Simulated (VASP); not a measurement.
# DyAgH2 (P4/mmm) in VASP: a series of runs, part 2 of 2

VASP 6.6.1. Earlier steps stand in the parts before.

**3. Single point, PBE**

This run uses another cell than the first one, of 12.56 Å³/atom.

File INCAR:

```
PREC = Accurate ; ENCUT = 500
EDIFF = 1E-6 ; ISMEAR = 0
SIGMA = 0.1 ; LREAL = False
LASPH = True ; NELM = 200
ALGO = Normal ; ISIF = 2
LWAVE = False ; LCHARG = False
GGA = PE ; NBANDS = 19
GGA_COMPAT = False ; LMAXMIX = 6
```

File KPOINTS:

```
regular mesh
0
Gamma
  4 4 6
```

File POSCAR:

```
DyAgH2
1.0
    3.9415472491      0.0000000000      0.0000000000
    0.0000000000      3.9415472491      0.0000000000
    0.0000000000      0.0000000000      3.2339616981
Dy Ag H
1 1 2
Direct
    0.0000000000      0.0000000000      0.0000000000
    0.5000000000      0.5000000000      0.5000000000
    0.0000000000      0.5000000000      0.5000000000
    0.5000000000      0.0000000000      0.5000000000
```

Potentials or basis: VASP PAW PBE potentials, release 64 (Dy_3, Ag, H), 4f in core.

Launch:

```bash
$ cat potpaw_PBE.64/Dy_3/POTCAR potpaw_PBE.64/Ag/POTCAR potpaw_PBE.64/H/POTCAR > POTCAR
$ mpirun -np 1 vasp_std > vasp.out
```

OUTCAR:

```text
PREC = Accurate
   ENCUT = 500
   EDIFF = 1E-6
   ISMEAR = 0
   LREAL = False
   LASPH = True
   NELM = 200
   ISIF = 2
   GGA = PE

 ion  position               nearest neighbor table
   1  0.000  0.000  0.000-   2 3.22   2 3.22   2 3.22   2 3.22   2 3.22   2 3.22   2 3.22   2 3.22

   2  0.500  0.500  0.500-   3 1.97   4 1.97   4 1.97   3 1.97   1 3.22   1 3.22   1 3.22   1 3.22
                             1 3.22   1 3.22   1 3.22   1 3.22
   3  0.000  0.500  0.500-   2 1.97   2 1.97
   4  0.500  0.000  0.500-   2 1.97   2 1.97

[... 726 lines left out ...]
  Direction    XX          YY          ZZ          XY          YZ          ZX
  --------------------------------------------------------------------------------------
  -------------------------------------------------------------------------------------
  Total       -0.0763858     -0.0763858      0.3992365      0.0000000     -0.0000000      0.0000000
  in kB       -2.4358740     -2.4358740     12.7312921      0.0000000     -0.0000000      0.0000000
  external PRESSURE =       2.6198480 kB  Pullay stress =       0.0000000 kB

 VOLUME and BASIS-vectors are now :
 -----------------------------------------------------------------------------
  energy-cutoff  :      500.00
  volume of cell :       50.24
      direct lattice vectors                 reciprocal lattice vectors
     3.941547249  0.000000000  0.000000000     0.253707475  0.000000000  0.000000000
     0.000000000  3.941547249  0.000000000     0.000000000  0.253707475  0.000000000
     0.000000000  0.000000000  3.233961698     0.000000000  0.000000000  0.309218257

 POSITION                                       TOTAL-FORCE (eV/Angst)
 -----------------------------------------------------------------------------------
      0.00000      0.00000      0.00000         0.000000      0.000000      0.000000
      1.97077      1.97077      1.61698         0.000000      0.000000      0.000000
      0.00000      1.97077      1.61698         0.000000      0.000000      0.000000
      1.97077      0.00000      1.61698         0.000000      0.000000      0.000000
 -----------------------------------------------------------------------------------
    total drift:                                0.000000      0.000000      0.000000

  FREE ENERGIE OF THE ION-ELECTRON SYSTEM (eV)
  ---------------------------------------------------
  free  energy   TOTEN  =       -14.8642690575 eV

  energy  without entropy=      -14.8530504780  energy(sigma->0) =      -14.85865977
```

stdout:

```text
POSCAR found type information on POSCAR DyAgH
 POSCAR found :  3 types and       4 ions
 scaLAPACK will be used
 LDA part: xc-table for (Slater+PW92), standard interpolation
 POSCAR, INCAR and KPOINTS ok, starting setup
 FFT: planning ... GRIDC
 FFT: planning ... GRID_SOFT
 FFT: planning ... GRID
 WAVECAR not read
 entering main loop
```

Wall time 29 s (1 thread of Intel Xeon 8259CL, shared host); peak memory 0.17 GiB.

What came out:

```
Free energy            : -14.8643 eV
Pressure               : 0.3 GPa
Band gap on the k mesh : zero (bands 11 and 12 overlap by 1.65 eV)
```

Caveat: the k points lie up to 0.40 Å⁻¹ apart, too coarse for converged energies and pressures of a metal; spin-orbit coupling is left out, which moves the levels of the heavy elements; the 4f electrons are frozen in the core, so they carry no moment and show no levels. Spin polarisation is off, so any magnetic state and its effect on volume and gap are missing.

**4. Single point, PBE**

This run uses another cell than the first one, of 20.82 Å³/atom.

File INCAR:

```
PREC = Accurate
ENCUT = 500
EDIFF = 1E-6
ISMEAR = 0
SIGMA = 0.2
LREAL = False
LASPH = True
NELM = 200
ALGO = Normal
ISIF = 2
LWAVE = False
LCHARG = False
GGA = PE
NBANDS = 19
GGA_COMPAT = False
LMAXMIX = 6
```

File KPOINTS:

```
regular mesh
0
Gamma
  5 5 4
```

File POSCAR:

```
DyAgH2
1.0
    3.7688155597      0.0000000000      0.0000000000
    0.0000000000      3.7688155597      0.0000000000
    0.0000000000      0.0000000000      5.8630429472
Dy Ag H
1 1 2
Direct
    0.5000000000      0.5000000000      0.0000000000
    0.5000000000      0.5000000000      0.5000000000
    0.0000000000      0.0000000000      0.5652430131
    0.0000000000      0.0000000000      0.4347569869
```

Launch:

```bash
$ cat potpaw_PBE.64/Dy_3/POTCAR potpaw_PBE.64/Ag/POTCAR potpaw_PBE.64/H/POTCAR > POTCAR
$ mpirun -np 1 vasp_std > vasp.out
```

It took 37 s on 1 thread of Intel Xeon 8259CL, shared host; peak memory 0.2 GiB.

Results (log left out):

* Free energy: -11.1841 eV
* Pressure: 0.1 GPa
* Band gap on the k mesh: zero (bands 11 and 12 overlap by 0.24 eV)

Stress tensor (GPa, compression positive):
```
 0.14  0.00  0.00
 0.00  0.14  0.00
 0.00  0.00 -0.03
```

Levels at points of the mesh, in eV from the Fermi level:
```
           k point  band 7  band 8  band 9  band 10  band 11  band 12  band 13  band 14  band 15  band 16
(0.00, 0.00, 0.00)   -4.14   -4.11   -3.63    -2.49    -0.22    -0.15     0.12     2.87     2.87     3.54
(0.00, 0.00, 0.50)   -4.07   -4.07   -3.63    -3.48    -0.19     0.02     0.21     2.22     2.22     3.53
```

Caveat: spin-orbit coupling is left out, which moves the levels of the heavy elements; the 4f electrons are frozen in the core, so they carry no moment and show no levels.

**5. Relaxation of cell and atoms, PBE**

This run uses another cell than the first one, of 13.54 Å³/atom.

File INCAR:

```
ALGO = Normal
EDIFF = 1E-7
EDIFFG = -0.08
ENCUT = 500
GGA = PE
GGA_COMPAT = F
IBRION = 2
ISIF = 3
ISMEAR = 0
LASPH = T
LCHARG = F
LMAXMIX = 6
LREAL = F
LWAVE = F
NELM = 200
NELMIN = 4
NSW = 36
PREC = Accurate
SIGMA = 0.2
```

File KPOINTS:

```
k-points
0
Gamma
  5 5 5
```

File POSCAR:

```
DyAgH2
1.0
    3.8716092900      0.0000000000      0.0000000000
    0.0000000000      3.8716092900      0.0000000000
    0.0000000000      0.0000000000      3.6122174500
Dy Ag H
1 1 2
Direct
    0.5000000000      0.5000000000      0.0000000000
    0.0000000000      0.0000000000      0.0000000000
    0.0000000000      0.5000000000      0.5000000000
    0.5000000000      0.0000000000      0.5000000000
```

Launch:

```bash
$ cat potpaw_PBE.64/Dy_3/POTCAR potpaw_PBE.64/Ag/POTCAR potpaw_PBE.64/H/POTCAR > POTCAR
$ mpirun -np 1 vasp_std > vasp.out
```

It took 2.2 min on 1 thread of Intel Xeon 8259CL, shared host; peak memory 0.18 GiB.

Results (log left out):

| Quantity | Value |
| --- | --- |
| Free energy | -13.4576 eV |
| Relaxed volume | 13.69 Å³/atom |
| Relaxed cell | a = 4.125 Å, b = 4.125 Å, c = 3.218 Å, α = 90.00°, β = 90.00°, γ = 90.00° |
| Space group after relaxing (to 0.1 Å) | P4/mmm (No. 123) |
| Energy gained by relaxing | 120.8 meV/atom |
| Ionic steps | 7 |
| Pressure after relaxing | 0.0 GPa |
| Band gap on the k mesh | zero (bands 11 and 12 overlap by 1.39 eV) |

Step by step:
| step | energy change (eV) | largest force (eV/Å) | pressure (GPa) | volume (Å³) |
| --- | --- | --- | --- | --- |
| 1 | 0.0000 | 0.0000 | 6.41 | 54.14 |
| 2 | -0.3663 | 0.0000 | -2.17 | 58.33 |
| 3 | -0.3833 | 0.0000 | -3.91 | 59.54 |
| 4 | -0.4620 | 0.0000 | -2.28 | 57.05 |
| 5 | -0.4804 | 0.0000 | -1.03 | 55.58 |
| 6 | -0.4810 | 0.0000 | -0.75 | 55.26 |
| 7 | -0.4833 | 0.0000 | 0.01 | 54.74 |

Final structure:
```
Dy Ag H
1.0
     4.12477    0.00000    0.00000
     0.00000    4.12477    0.00000
     0.00000    0.00000    3.21760
Dy Ag H
1 1 2
Direct
  0.50000 0.50000 0.00000
  0.00000 0.00000 0.00000
  0.00000 0.50000 0.50000
  0.50000 0.00000 0.50000
```

Levels at points of the mesh, in eV from the Fermi level:
| k point | band 8 | band 9 | band 10 | band 11 | band 12 | band 13 | band 14 | band 15 |
| --- | --- | --- | --- | --- | --- | --- | --- | --- |
| (0.00, 0.00, 0.00) | -4.20 | -4.20 | -1.74 | -0.87 | 3.32 | 3.32 | 4.07 | 4.79 |

Caveat: spin-orbit coupling is left out, which moves the levels of the heavy elements; the 4f electrons are frozen in the core, so they carry no moment and show no levels.

**6. The runs side by side**

| task | cell | k mesh | smearing | gap on the mesh (eV) | pressure (GPa) |
| --- | --- | --- | --- | --- | --- |
| single point | a = 4.126, b = 4.126, c = 3.215 Å, 4 atoms, atomic positions A | 5 × 5 × 5 | gaussian 0.2 eV | none | 0.0 |
| single point | a = 3.942, b = 3.942, c = 3.234 Å, 4 atoms, atomic positions B | 4 × 4 × 6 | gaussian 0.1 eV | none | 0.3 |
| single point | a = 3.769, b = 3.769, c = 5.863 Å, 4 atoms, atomic positions C | 5 × 5 × 4 | gaussian 0.2 eV | none | 0.1 |
| relaxation of cell and atoms | relaxed from a = 3.872, b = 3.872, c = 3.612 Å, 4 atoms, atomic positions A | 5 × 5 × 5 | gaussian 0.2 eV | none | 0.0 |

Alike in all rows: level PBE; potentials or basis VASP PAW PBE potentials, release 64 (Dy_3, Ag, H), 4f in core; no spin polarisation; cutoff (eV) 500.

Caveats: some runs use coarse meshes; spin-orbit coupling is left out, which moves the levels of the heavy elements; the 4f electrons are frozen in the core, so they carry no moment and show no levels.

Absolute energies hang on the potentials; compare differences alone.
